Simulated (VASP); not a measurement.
## TiCo2: single point with r2SCAN

The system is TiCo2.

```xyz
6
Lattice="0.0000 3.3520 3.3520 3.3520 0.0000 3.3520 3.3520 3.3520 0.0000" Properties=species:S:1:pos:R:3 pbc="T T T"
Ti    3.3520    3.3520    3.3520
Ti    5.0280    5.0280    5.0280
Co    0.8380    0.8380    0.8380
Co    0.8380    2.5140    2.5140
Co    2.5140    2.5140    0.8380
Co    2.5140    0.8380    2.5140
```

- Program: VASP 6.6.1
- Task: single point
- Functional: r2SCAN
- Potentials or basis: VASP PAW PBE potentials, release 64 (Ti_sv, Co)
- Cutoff: 520 eV
- k mesh: 10 × 10 × 10
- Occupations: gaussian, width 0.1 eV
- Spin: no spin polarisation

* Pressure: -11.2 GPa
* Band gap on the k mesh: zero (bands 30 and 31 overlap by 0.87 eV)

Levels at points of the mesh, in eV from the Fermi level:
```tsv
k point	band 27	band 28	band 29	band 30	band 31	band 32	band 33	band 34
(0.00, 0.00, 0.00)	-0.64	-0.64	-0.57	-0.57	-0.57	0.83	0.83	0.83
(0.50, 0.00, 0.00)	-0.62	-0.39	-0.39	0.22	0.22	0.54	0.54	0.83
(0.50, 0.50, 0.00)	-0.52	-0.52	-0.52	-0.52	-0.02	-0.02	0.93	0.93
```

Wall time 6.5 min on 1 thread of Intel(R) Xeon(R) 6975P-C (Granite Rapids), with other jobs on the host, peak memory 0.29 GiB.

Caveat: the cell stands under tension; the PAW data sets were made with another functional, which shifts forces and pressure a little; the run has no spin polarisation. Spin polarisation is off, so any magnetic state and its effect on volume and gap are missing.
